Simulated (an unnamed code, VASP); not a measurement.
This is a calculation of WS for VASP 6.6.1.

File POSCAR:

```
WS
1.0
    3.0078900000      0.0000000000      0.0000000000
    0.0000000000      3.0078900000      0.0000000000
    0.0000000000      0.0000000000      3.0078900000
W S
1 1
Direct
    0.5000000000      0.5000000000      0.5000000000
    0.0000000000      0.0000000000      0.0000000000
```

File INCAR.step1:

```
SYSTEM = WS
PREC = Accurate ; ENCUT = 600
EDIFF = 1E-5 ; ISMEAR = -1
SIGMA = 0.05 ; LREAL = .False.
LASPH = .True. ; NELM = 100
ALGO = Normal ; LWAVE = .True.
LCHARG = .False. ; GGA = PE
NBANDS = 17
```

The input INCAR.step2:

```
SYSTEM = WS
PREC = Accurate ; ENCUT = 600
EDIFF = 1E-6 ; ISMEAR = -1
SIGMA = 0.05 ; LREAL = .False.
LASPH = .True. ; NELM = 100
ALGO = Normal ; ISIF = 3
LWAVE = .False. ; LCHARG = .False.
GGA = B3 ; LHFCALC = .True.
AEXX = 0.2 ; AGGAX = 0.72
AGGAC = 0.81 ; ALDAC = 0.19
PRECFOCK = Normal ; IBRION = 2
NSW = 60 ; EDIFFG = -0.01
ISTART = 1
```

KPOINTS

```
regular mesh
0
Gamma
  5 5 5
  0 0 0
```

Potentials or basis: VASP PAW PBE potentials, release 64 (W_sv, S).

Command:

```bash
$ cat potpaw_PBE.64/W_sv/POTCAR potpaw_PBE.64/S/POTCAR > POTCAR
$ cp INCAR.step1 INCAR
$ mpirun -np 1 vasp_std > vasp.out
$ cp INCAR.step2 INCAR
$ mpirun -np 1 vasp_std > vasp.out
```

Question: Set up the same calculation for the unnamed code. Potentials there: unnamed-code PAW.

Answer: As run (the cutoff follows the program's own potentials):

input.yaml

```yaml
crystal:
  lattice:
    - [3.00789, 0.0, 0.0]
    - [0.0, 3.00789, 0.0]
    - [0.0, 0.0, 3.00789]
  atoms:
    - { symbol: W, position: [0.5, 0.5, 0.5] }
    - { symbol: S, position: [0.0, 0.0, 0.0] }
hamiltonian:
  xc: b3lyp
  pseudopotentials: { kind: paw }
kpoints:
  mp_grid: { grid: [5, 5, 5] }
scf:
  occupations: { method: fermi_dirac, width: 0.05 }
output:
  forces: true
  stress: true
  eigenvalues: true
relax:
  f_tol: 0.01
  max_steps: 40
  cell: { stress_tol: 0.05 }
```

Potentials or basis: unnamed-code PAW.

The run is started by

```console
$ dft run input.yaml --threads 2 --pin off --max-ram 5632MiB --backend cpu --events-out ev --progress --plain --runs-dir out
```

Both were run:

|  | VASP | unnamed code | unnamed code less VASP |
| --- | --- | --- | --- |
| gap on the k mesh at the Fermi level, each at its own relaxed structure (eV) | none | none | - |
| relaxed volume (Å³/atom) | 13.91 | 13.89 | -0.019 |
| relaxed length of the cell vector where the two differ most in proportion (Å) | 3.030 | 3.029 | -0.0014 |

VASP's potentials were made for PBE, not for B3LYP. A gap of «none» marks a metal or a gap that the smearing closes.

The k mesh is coarse, so the values compare programs but aren't converged. Spin-orbit coupling is off throughout. Noted on the unnamed code's run: the plane-wave basis is chosen anew once the cell has moved, so the energies of steps on either side of that aren't comparable.

Run times:

- unnamed code: 34 s of wall time on 2 threads of an Arm Neoverse V1, started by `dft run input.yaml --threads 2 --pin off --max-ram 5632MiB --backend cpu --events-out ev --progress --plain --runs-dir out`.

Each time is that of a single run on a host shared with other jobs, which can slow it. The unnamed code's time covers its whole relaxation, of 5 steps. The unnamed code was a development build. These times show the scale of the cost.
